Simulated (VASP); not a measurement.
Write the native input for VASP 6.6.1 that does the following.

```
Task                   : single point
Functional             : PBE
Potentials or basis    : VASP PAW PBE potentials, release 64 (Co, Si)
Cutoff                 : 520 eV
k mesh                 : 12 × 12 × 8
Occupations            : gaussian, width 0.1 eV
Spin                   : no spin polarisation
Dipole correction      : no
Further INCAR settings : ALGO = Fast; EDIFF = 1e-06; NBANDS = 31
```

The structure of Co2Si lies in POSCAR:

```
Co2Si
1.0
    3.8882434053      0.0000000000      0.0000000000
   -1.9441217026      3.3673175651      0.0000000000
    0.0000000000      0.0000000000      4.8940437352
Co Si
4 2
Direct
    0.6666666667      0.3333333333      0.2500000000
    0.0000000000      0.0000000000      0.5000000000
    0.0000000000      0.0000000000      0.0000000000
    0.3333333333      0.6666666667      0.7500000000
    0.3333333333      0.6666666667      0.2500000000
    0.6666666667      0.3333333333      0.7500000000
```

These files were run (other wordings do the same):

INCAR

```
ALGO     = Fast           # electronic algorithm
EDIFF    = 1E-6           # SCF threshold, eV
ENCUT    = 520            # plane-wave cutoff, eV
GGA      = PE             # functional
ISIF     = 2              # what is computed and relaxed
ISMEAR   = 0              # smearing method
LASPH    = True           # aspherical terms in the spheres
LCHARG   = False          # write CHGCAR
LREAL    = False          # projectors in reciprocal space
LWAVE    = False          # write WAVECAR
NBANDS   = 31             # bands
NELM     = 60             # most SCF steps
PREC     = Accurate       # precision mode
SIGMA    = 0.1            # smearing width, eV
```

KPOINTS

```
k-points
0
Gamma
  12 12 8
```

Potentials or basis: VASP PAW PBE potentials, release 64 (Co, Si).

Command:

```sh
$ cat potpaw_PBE.64/Co/POTCAR potpaw_PBE.64/Si/POTCAR > POTCAR
$ mpirun -np 1 vasp_std > vasp.out
```

It gave:

```json
{
  "Pressure": "-0.1 GPa",
  "Band gap on the k mesh": "zero (bands 22 and 23 overlap by 0.79 eV)"
}
```

It took 2.1 min on 1 thread of Intel(R) Xeon(R) 6975P-C (Granite Rapids), with other jobs on the host, peak memory 0.28 GiB.
